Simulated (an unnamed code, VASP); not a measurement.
**TaN in VASP and in the unnamed code**

File INCAR:

```
SYSTEM = TaN
PREC     = Accurate       ! precision mode
ENCUT    = 700            ! plane-wave cutoff, eV
EDIFF    = 1E-6           ! SCF threshold, eV
ISMEAR   = 0              ! smearing method
SIGMA    = 0.15           ! smearing width, eV
LREAL    = .False.        ! projectors in reciprocal space
LASPH    = .True.         ! aspherical terms in the spheres
NELM     = 120            ! most SCF steps
ALGO     = Normal         ! electronic algorithm
ISIF     = 2              ! what is computed and relaxed
LWAVE    = .False.        ! write WAVECAR
LCHARG   = .True.         ! write CHGCAR
GGA      = CA             ! functional
LELF     = .True.         ! ELF
LVHAR    = .True.       
NBANDS   = 16             ! bands
GGA_COMPAT= .False.
```

Contents of KPOINTS:

```
Automatic mesh
0
Gamma
  18 18 18
  0 0 0
```

Contents of POSCAR:

```
TaN
1.0
    0.0000000000      2.1162163817      2.1742693740
    2.1162163817      0.0000000000      2.1742693740
    2.1162163817      2.1162163817      0.0000000000
Ta N
1 1
Direct
    0.4967281469      0.5032718531      0.5032718531
    0.0422670719     -0.0422670719     -0.0422670719
```

Input for the unnamed code:

```yaml
crystal:
  lattice:
    - [0.0, 2.1162163817, 2.174269374]
    - [2.1162163817, 0.0, 2.174269374]
    - [2.1162163817, 2.1162163817, 0.0]
  atoms:
    - { symbol: Ta, position: [0.4967281469, 0.5032718531, 0.5032718531] }
    - { symbol: "N", position: [0.0422670719, -0.0422670719, -0.0422670719] }
basis:
  ecutwfc: 520.0
kpoints:
  mp_grid: { grid: [18, 18, 18] }
hamiltonian:
  xc: lda
scf:
  occupations: { method: gaussian, width: 0.15 }
output:
  forces: true
  stress: true
  eigenvalues: true
```

Change from the starting cell: mode 4 frozen in at -0.184 Å, equal normal strain along x and y -0.0267.

Alike in both runs: task single point; functional LDA; k mesh 18 × 18 × 18; occupations gaussian, width 0.15 eV; no spin polarisation.

```csv
,VASP,unnamed code
version,VASP 6.6.1,unnamed code
potentials or method,"VASP PAW LDA potentials, release 64 (Ta_sv_GW, N)","scalar-relativistic, plane waves, PAW"
plane-wave cutoff (eV),700,520
valence electrons in the cell,18,18
```

```csv
,VASP,unnamed code,unnamed code less VASP
gap on the k mesh at the Fermi level (eV),none,none,-
pressure (GPa),34.2,32.6,-1.67
"traceless stress, the component that is largest in VASP (GPa)",26.03,25.55,-0.488
rms of the force components (eV/Å),1.871,1.830,-0.0409
```

LDA's correlation is that of Perdew and Zunger in VASP and of Perdew and Wang (1992) in the unnamed code. Atom by atom the forces differ by 0.041 eV/Å (rms over components). A gap of «none» marks a metal or a gap that the smearing closes. Both programs put the cell under a high pressure, so it lies far from rest at this level.

Spin-orbit coupling is off throughout.

Cost of the runs:

|  | VASP | unnamed code |
| --- | --- | --- |
| wall time | not given | 13 s |
| run on | 1 core | 1 thread |
| processor | AMD EPYC 7R43 (Zen 3) | Intel Xeon 6975P-C (Granite Rapids) |
| launch command | `mpirun -np 1 vasp_std > vasp.out` | `dft run input.yaml --threads 1 --pin off --max-ram 2048MiB --backend cpu --events-out ev --progress --plain --runs-dir out` |

Each run was timed once on a host shared with other jobs, which can slow it. A time includes anything else that the run computed. The unnamed code was a development build.
